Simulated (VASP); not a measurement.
# Ga2AsP (P-4m2) in VASP: G0W0 quasiparticle levels with PBEsol

Aim: the G0W0 quasiparticle levels of Ga2AsP with PBEsol.

Program: VASP 6.6.1. These are calculated values, not measurements. Logs are shortened: lines on timing, memory, paths and dates and some standing lists are left out, and cuts for length are marked.

## Step 1: The cell of the first run

It takes space group P-4m2 (No. 115, tetragonal). The conventional cell has a = 3.931 Å, b = 3.931 Å, c = 5.553 Å, α = 90.00°, β = 90.00°, γ = 90.00°. P (site symmetry -4m2) has 4 Ga at 2.38 Å within 3.1 Å. Within 3.1 Å of Ga (site symmetry 2mm) lie 2 P at 2.38 Å and 2 As at 2.43 Å. As (site symmetry -4m2) has 4 Ga at 2.43 Å within 3.2 Å.

## Step 2: G0W0 quasiparticle levels, PBEsol

POSCAR

```
Ga2AsP
1.0
    3.9313280010      0.0000000000      0.0000000000
    0.0000000000      3.9313280010      0.0000000000
    0.0000000000      0.0000000000      5.5531814462
P Ga As
1 2 1
Direct
    0.0000000000      0.0000000000      0.0000000000
    0.0000000000      0.5000000000      0.7585251816
    0.5000000000      0.0000000000      0.2414748184
    0.5000000000      0.5000000000      0.5000000000
```

INCAR.step1

```
SYSTEM = Ga2AsP
PREC = Accurate
ENCUT = 500
EDIFF = 1E-8
ISMEAR = 0
SIGMA = 0.01
LREAL = .False.
LASPH = .True.
NELM = 80
ALGO = Normal
LWAVE = .True.
LCHARG = .False.
GGA = PS
```

INCAR.step2

```
SYSTEM = Ga2AsP
PREC = Accurate
ENCUT = 500
EDIFF = 1E-8
ISMEAR = 0
SIGMA = 0.01
LREAL = .False.
LASPH = .True.
NELM = 1
ALGO = Exact
LWAVE = .True.
LCHARG = .False.
GGA = PS
NBANDS = 132
LOPTICS = .True.
ISTART = 1
```

INCAR.step3

```
SYSTEM = Ga2AsP
PREC = Accurate
ENCUT = 500
EDIFF = 1E-8
ISMEAR = 0
SIGMA = 0.01
LREAL = .False.
LASPH = .True.
ALGO = EVGW0
LWAVE = .False.
LCHARG = .False.
GGA = PS
NELMGW = 1
NBANDS = 132
ENCUTGW = 60
NOMEGA = 48
PRECFOCK = Fast
ISTART = 1
NBANDSGW = 26
```

KPOINTS

```
regular mesh
0
Gamma
  2 2 2
  0 0 0
```

Potentials or basis: VASP PAW PBE potentials, release 64 (P_GW, Ga_d_GW, As_GW).

The run is started by

```console
$ cat potpaw_PBE.64/P_GW/POTCAR potpaw_PBE.64/Ga_d_GW/POTCAR potpaw_PBE.64/As_GW/POTCAR > POTCAR
$ cp INCAR.step1 INCAR
$ mpirun -np 1 vasp_std > vasp.out
$ cp INCAR.step2 INCAR
$ mpirun -np 1 vasp_std > vasp.out
$ cp INCAR.step3 INCAR
$ mpirun -np 1 vasp_std > vasp.out
```

OUTCAR:

```text
SYSTEM = Ga2AsP
   PREC = Accurate
   ENCUT = 500
   EDIFF = 1E-8
   ISMEAR = 0
   LREAL = .False.
   LASPH = .True.
   GGA = PS
   NELMGW = 1
   ENCUTGW = 60
   PRECFOCK = Fast
   ISTART = 1

 ion  position               nearest neighbor table
   1  0.000  0.000  0.000-   2 2.38   3 2.38   2 2.38   3 2.38
   2  0.000  0.500  0.759-   1 2.38   1 2.38   4 2.43   4 2.43
   3  0.500  0.000  0.241-   1 2.38   1 2.38   4 2.43   4 2.43
   4  0.500  0.500  0.500-   2 2.43   3 2.43   3 2.43   2 2.43

  LATTYP: Found a simple tetragonal cell.
 ALAT       =     3.9313280010
 C/A-ratio  =     1.4125459501

  Lattice vectors:

 A1 = (   3.9313280010,   0.0000000000,   0.0000000000)
 A2 = (   0.0000000000,   3.9313280010,   0.0000000000)
 A3 = (   0.0000000000,   0.0000000000,   5.5531814462)

Analysis of symmetry for initial positions (statically):
=====================================================================
 Subroutine PRICEL returns:
 Original cell was already a primitive cell.

 Routine SETGRP: Setting up the symmetry group for a
 simple tetragonal supercell.

 Subroutine GETGRP returns: Found  8 space group operations
 (whereof  8 operations were pure point group operations)
 out of a pool of 16 trial point group operations.

The static configuration has the point symmetry D_2d.

Analysis of symmetry for dynamics (positions and initial velocities):
=====================================================================
 Subroutine PRICEL returns:
 Original cell was already a primitive cell.

 Routine SETGRP: Setting up the symmetry group for a
 simple tetragonal supercell.

 Subroutine GETGRP returns: Found  8 space group operations
 (whereof  8 operations were pure point group operations)
 out of a pool of 16 trial point group operations.

The dynamic configuration has the point symmetry D_2d.

 Subroutine INISYM returns: Found  8 space group operations
 (whereof  8 operations are pure point group operations),
 and found     1 'primitive' translations

----------------------------------------------------------------------------------------

                                     Primitive cell

  volume of cell :      85.8263

  direct lattice vectors                    reciprocal lattice vectors
     3.931328001  0.000000000  0.000000000     0.254366972  0.000000000  0.000000000
     0.000000000  3.931328001  0.000000000     0.000000000  0.254366972  0.000000000
     0.000000000  0.000000000  5.553181446     0.000000000  0.000000000  0.180076954

  length of vectors
     3.931328001  3.931328001  5.553181446     0.254366972  0.254366972  0.180076954

  position of ions in fractional coordinates (direct lattice)
     0.000000000  0.000000000  0.000000000
     0.000000000  0.500000000  0.758525182
     0.500000000  0.000000000  0.241474818
     0.500000000  0.500000000  0.500000000

  ion indices of the primitive-cell ions
   primitive index   ion index
                 1           1
                 2           2
                 3           3
                 4           4

----------------------------------------------------------------------------------------

 KPOINTS: regular mesh

Automatic generation of k-mesh.
 Grid dimensions read from file:
 generate k-points for:    2    2    2

 Generating k-lattice:

  Cartesian coordinates                     Fractional coordinates (reciprocal lattice)
     0.127183486  0.000000000  0.000000000     0.500000000  0.000000000  0.000000000
     0.000000000  0.127183486  0.000000000     0.000000000  0.500000000  0.000000000
     0.000000000  0.000000000  0.090038477     0.000000000  0.000000000  0.500000000

  Length of vectors
     0.127183486  0.127183486  0.090038477

  Shift w.r.t. Gamma in fractional coordinates (k-lattice)
     0.000000000  0.000000000  0.000000000

 Subroutine IBZKPT returns following result:
 ===========================================

 Found      6 irreducible k-points:

 Following reciprocal coordinates:
            Coordinates               Weight
  0.000000  0.000000  0.000000      1.000000
  0.500000  0.000000  0.000000      2.000000
  0.500000  0.500000  0.000000      1.000000
  0.000000  0.000000  0.500000      1.000000
  0.500000  0.000000  0.500000      2.000000
  0.500000  0.500000  0.500000      1.000000
   k-points           NKPTS =      6   k-points in BZ     NKDIM =      8   number of bands    NBANDS=    132
   number of dos      NEDOS =    301   number of ions     NIONS =      4
   total plane-waves  NPLWV =  36000
   dimension x,y,z NGX =    30 NGY =   30 NGZ =   40
   dimension x,y,z NGXF=    60 NGYF=   60 NGZF=   80
   ions per type =               1   2   1
   NGX,Y,Z   is equivalent  to a cutoff of  12.69, 12.69, 11.97 a.u.
   NGXF,Y,Z  is equivalent  to a cutoff of  25.37, 25.37, 23.95 a.u.
 SYSTEM =  Ga2AsP
   PREC   = accura    normal or accurate (medium, high low for compatibility)
   ISTART =      1    job   : 0-new  1-cont  2-samecut
   ICHARG =      0    charge: 1-file 2-atom 10-const
   ISPIN  =      1    spin polarized calculation?
   LNONCOLLINEAR =      F non collinear calculations
   LSORBIT =      F    spin-orbit coupling
   LASPH  =      T    aspherical Exc in radial PAW
   ENCUT  =  500.0 eV  36.75 Ry    6.06 a.u.   7.17  7.17 10.12*2*pi/ulx,y,z
   NELM   =     60;   NELMIN=  2; NELMDL=  0     # of ELM steps
   EDIFF  = 0.1E-07   stopping-criterion for ELM
   LREAL  =      F    real-space projection
   EDIFFG = 0.1E-06   stopping-criterion for IOM
   NSW    =      0    number of steps for IOM
   IBRION =     -1    ionic relax: 0-MD 1-quasi-New 2-CG
   NFREE  =      0    steps in history (QN), initial steepest desc. (CG)
   ISIF   =      0    stress and relaxation
   ISYM   =      3    0-nonsym 1-usesym 2-fastsym
   POTIM  = 0.5000    time-step for ionic-motion
   TEBEG  =    0.0;   TEEND  =   0.0 temperature during run
   PSTRESS=    0.0 pullay stress
   NELECT =      36.0000    total number of electrons
   NUPDOWN=      -1.0000    fix difference up-down
   EMIN   =  10.00;   EMAX   =-10.00  energy-range for DOS
   EFERMI =   0.00;   METHOD = LEGACY
   ISMEAR =     0;   SIGMA  =   0.01  broadening in eV -4-tet -1-fermi 0-gaus
   EFERMI_NEDOS =   21; number of points for ismear=-14 and -15
   IALGO  =     38    algorithm
   IMIX   =      4    mixing-type and parameters
     AMIX     =   0.40;   BMIX     =  1.00
     AMIX_MAG =   1.60;   BMIX_MAG =  1.00
  volume/ion in A,a.u.               =      21.46       144.80
  Fermi-wavevector in a.u.,A,eV,Ry     =   1.225469  2.315800 20.432866  1.501773
  Thomas-Fermi vector in A             =   2.360505
   LORBIT       =      0    0 simple, 1 ext, 2 COOP (PROOUT), +10 PAW based schemes
   GGA     = PS    functional components
   LHFCALC =     T    Hartree Fock is set to
   PRECFOCK=fast      Normal, Fast or Accurate (Low or Medium for compatibility)
   ENCUT4O =  -1.0   cutoff for four orbital integrals eV
   NKREDX  =     1    reduce k-point grid by
   NKREDY  =     1    reduce k-point grid by
   NKREDZ  =     1    reduce k-point grid by
   AEXX    =    1.0000 exact exchange contribution
   HFSCREEN=    0.0000 screening length (either q_TF or 0.3 A-1)
   HFSCREENC=   0.0000 screening length for correlation (either q_TF or 0.3 A-1)
   ENCUTFOCK=  -1.0 apply spherical cutoff to Coloumb kernel
   IVDW    =     0    specifies the selected vdW correction
   LEPSILON=     F    determine dielectric tensor
   LRPA    =     F    only Hartree local field effects (RPA)
   LRPAFORCE           =     F    calculate RPA forces
   ENCUTGW             =  60.0    cutoff for response function in eV
   ENCUTGWSOFT         =  48.0    soft cutoff for Coulomb kernel in GW response function in eV
   ENCUTLF             =  -1.0    cutoff for local field effects
   NELMGW              =     1    number of iterations in solving QP/BSE equation
   NELMHF              =     1    number of iterations in the inner HF iteration
   NKREDLFX            =     1    NKREDLFY  =   1   NKREDLFZ  =   1
 non-spin polarized calculation
 Gauss-broadening in eV      SIGMA  =   0.01
  energy-cutoff  :      500.00
  volume of cell :       85.83
 maximum number of plane-waves:      2212
 NGX is ok and might be reduce to    30
  NGX = 16; NGY = 16; NGZ = 24
   NGX = 15   NGY = 15   NGZ = 21
 maximum number of plane-waves:       104
 NGX is ok and might be reduce to    10

 QP shifts <psi_nk| G(iteration)W_0 |psi_nk>: iteration 1
 for sc-GW calculations column KS-energies equals QP-energies in previous step
 and V_xc(KS)=  KS-energies - (<T + V_ion + V_H > + <T+V_H+V_ion>^1  + <V_x>^1)

 k-point   1 :       0.0000    0.0000    0.0000
  band No.  KS-energies  QP-energies   sigma(KS)   V_xc(KS)     V^pw_x(r,r')   Z            occupation Imag(sigma)

      1     -10.8045     -13.9078     -25.8543     -21.3056     -34.4747       0.6822       2.0000       0.3241
      2     -10.7281     -13.9867     -26.4159     -21.6682     -35.0426       0.6863       2.0000       0.2902
      3     -10.7281     -13.9867     -26.4159     -21.6682     -35.0426       0.6863       2.0000       0.2902
      4     -10.6977     -13.9359     -26.3947     -21.6695     -35.0090       0.6853       2.0000       0.2801
      5     -10.6872     -13.9357     -26.4144     -21.6781     -34.9882       0.6859       2.0000       0.2618
      6     -10.6721     -13.9913     -26.5656     -21.7822     -35.1932       0.6939       2.0000       0.2913
[... 18 lines left out ...]
     25      11.9825      12.1815      -8.0128      -8.2662      -2.5947       0.7856       0.0000      -0.3236
     26      13.7317      14.1126     -10.1253     -10.6321      -4.9310       0.7516       0.0000      -0.2588

 k-point   2 :       0.5000    0.0000    0.0000
  band No.  KS-energies  QP-energies   sigma(KS)   V_xc(KS)     V^pw_x(r,r')   Z            occupation Imag(sigma)

      1     -10.7931     -13.9268     -25.9404     -21.3592     -34.5601       0.6840       2.0000       0.3147
      2     -10.7839     -13.9233     -25.9749     -21.3865     -34.6154       0.6842       2.0000       0.3201
      3     -10.6991     -13.9839     -26.4920     -21.7269     -35.1205       0.6894       2.0000       0.2893
      4     -10.6991     -13.9839     -26.4920     -21.7269     -35.1205       0.6894       2.0000       0.2893
      5     -10.6910     -13.9498     -26.4363     -21.6968     -35.0416       0.6876       2.0000       0.2735
      6     -10.6839     -13.9456     -26.4381     -21.6970     -35.0444       0.6880       2.0000       0.2761
[... 18 lines left out ...]
     25       9.9165      10.2660     -10.0200     -10.4711      -5.3876       0.7746       0.0000      -0.2022
     26      10.2244      10.4931      -9.6938     -10.0442      -4.8508       0.7671       0.0000      -0.2151

 k-point   3 :       0.5000    0.5000    0.0000
  band No.  KS-energies  QP-energies   sigma(KS)   V_xc(KS)     V^pw_x(r,r')   Z            occupation Imag(sigma)

      1     -10.8424     -13.9513     -25.8525     -21.2924     -34.4758       0.6818       2.0000       0.3200
      2     -10.8265     -13.9445     -25.9094     -21.3353     -34.5558       0.6817       2.0000       0.3256
      3     -10.6763     -13.9733     -26.5622     -21.7819     -35.1885       0.6897       2.0000       0.2772
      4     -10.6685     -13.9684     -26.5630     -21.7826     -35.1887       0.6903       2.0000       0.2777
      5     -10.6652     -13.9253     -26.4628     -21.7151     -35.0440       0.6866       2.0000       0.2574
      6     -10.6652     -13.9253     -26.4628     -21.7151     -35.0440       0.6866       2.0000       0.2574
[... 54 lines left out ...]
      1     -10.7990     -13.9293     -25.8958     -21.3213     -34.5057       0.6843       2.0000       0.3185
      2     -10.7876     -13.9230     -25.9440     -21.3594     -34.5765       0.6839       2.0000       0.3235
      3     -10.7054     -13.9785     -26.4777     -21.7136     -35.1024       0.6870       2.0000       0.2880
      4     -10.7024     -13.9733     -26.4605     -21.7040     -35.0884       0.6877       2.0000       0.2908
      5     -10.6944     -13.9415     -26.4249     -21.6904     -35.0303       0.6859       2.0000       0.2734
      6     -10.6886     -13.9362     -26.4218     -21.6866     -35.0275       0.6858       2.0000       0.2759
[... 18 lines left out ...]
     25      11.6754      11.6761      -8.2697      -8.2706      -2.8479       0.7573       0.0000      -0.2927
     26      12.0533      12.0096      -7.9281      -7.8707      -2.5327       0.7614       0.0000      -0.2979

 k-point   6 :       0.5000    0.5000    0.5000
  band No.  KS-energies  QP-energies   sigma(KS)   V_xc(KS)     V^pw_x(r,r')   Z            occupation Imag(sigma)

      1     -10.8235     -13.9282     -25.8600     -21.3082     -34.4907       0.6821       2.0000       0.3209
      2     -10.8124     -13.9254     -25.9179     -21.3503     -34.5724       0.6815       2.0000       0.3248
      3     -10.7019     -13.9822     -26.4965     -21.7279     -35.1179       0.6879       2.0000       0.2780
      4     -10.6872     -13.9762     -26.5130     -21.7409     -35.1340       0.6892       2.0000       0.2781
      5     -10.6545     -13.9306     -26.5244     -21.7684     -35.1143       0.6888       2.0000       0.2575
      6     -10.6545     -13.9306     -26.5244     -21.7684     -35.1143       0.6888       2.0000       0.2575
[... 18 lines left out ...]
     25      10.0361      10.1709      -9.3461      -9.5210      -4.5680       0.7705       0.0000      -0.1908
     26      10.0361      10.1709      -9.3461      -9.5210      -4.5680       0.7705       0.0000      -0.1908
```

It took 5.4 min on 1 thread of AMD EPYC 7R13, shared host; peak memory 0.91 GiB.

What came out:

```yaml
Band_gap_on_the_k_mesh_mean-field_level: 0.96 eV, direct
Quasiparticle_gap: 1.28 eV
Least_direct_quasiparticle_gap: 1.81 eV
```

Caveat: the k points lie up to 0.80 Å⁻¹ apart; bands, screening cutoff and mesh are small and nothing is extrapolated, so the quasiparticle values aren't converged.
